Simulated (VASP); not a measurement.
The system is CoRu2.

```
Co Ru
1.0
     2.62548    0.00000    0.00000
    -1.31274    2.27373    0.00000
     0.00000    0.00000   12.46436
Co Ru
2 4
Direct
  0.33333 0.66667 0.75000
  0.66667 0.33333 0.25000
  0.33333 0.66667 0.08333
  0.33333 0.66667 0.41667
  0.66667 0.33333 0.58333
  0.66667 0.33333 0.91667
```

| Quantity | Value |
| --- | --- |
| Program | VASP 6.6.1 |
| Task | relaxation of cell and atoms |
| Functional | PBE |
| Potentials or basis | VASP PAW PBE potentials, release 64 (Co, Ru_pv) |
| Cutoff | 600 eV |
| k mesh | 6 × 6 × 2 |
| Occupations | gaussian, width 0.1 eV |
| Spin | collinear spin, ferromagnetic start |
| Starting moments | [3.0, 3.0, 0.0, 0.0, 0.0, 0.0] μB |

At the start: pressure 14.4 GPa; volume 12.40 Å³/atom.

Where does the relaxation end?

Over 8 steps the energy falls by 35.8 meV/atom and the volume is 12.94 Å³/atom (+4.4 %); space group P6_3/mmc (No. 194, to 0.1 Å) before and after; moment 2.67 μB per cell.

The path:
```
step  energy change (eV)  largest force (eV/Å)  pressure (GPa)  volume (Å³)
   1              0.0000                0.7796           14.38        74.41
   2              0.5976                0.5311          -23.62        87.03
   3             -0.1793                0.2014           -1.43        78.22
   4             -0.1938                0.2227           -1.14        78.10
   5             -0.1938                0.2324           -0.89        78.03
   6             -0.2142                0.0980            0.13        77.59
   7             -0.2143                0.0907            0.13        77.57
   8             -0.2151                0.0091           -0.29        77.65
```

Final structure:
```xyz
6
Lattice="2.6854 0.0000 0.0000 -1.3427 2.3256 0.0000 0.0000 0.0000 12.4337" Properties=species:S:1:pos:R:3 pbc="T T T"
Co    0.0000    1.5504    9.3253
Co    1.3427    0.7752    3.1084
Ru    0.0000    1.5504    1.0633
Ru    0.0000    1.5504    5.1536
Ru    1.3427    0.7752    7.2801
Ru    1.3427    0.7752   11.3704
```

Caveat: the k points lie up to 0.45 Å⁻¹ apart in the final cell.

The PBE cell relaxation behind this (6 atoms in its input) needed 11 min on one MPI rank of AMD EPYC 9R45 (Zen 5). Command: `mpirun -np 1 vasp_std > vasp.out`. The host was shared with other jobs, which can slow a run.
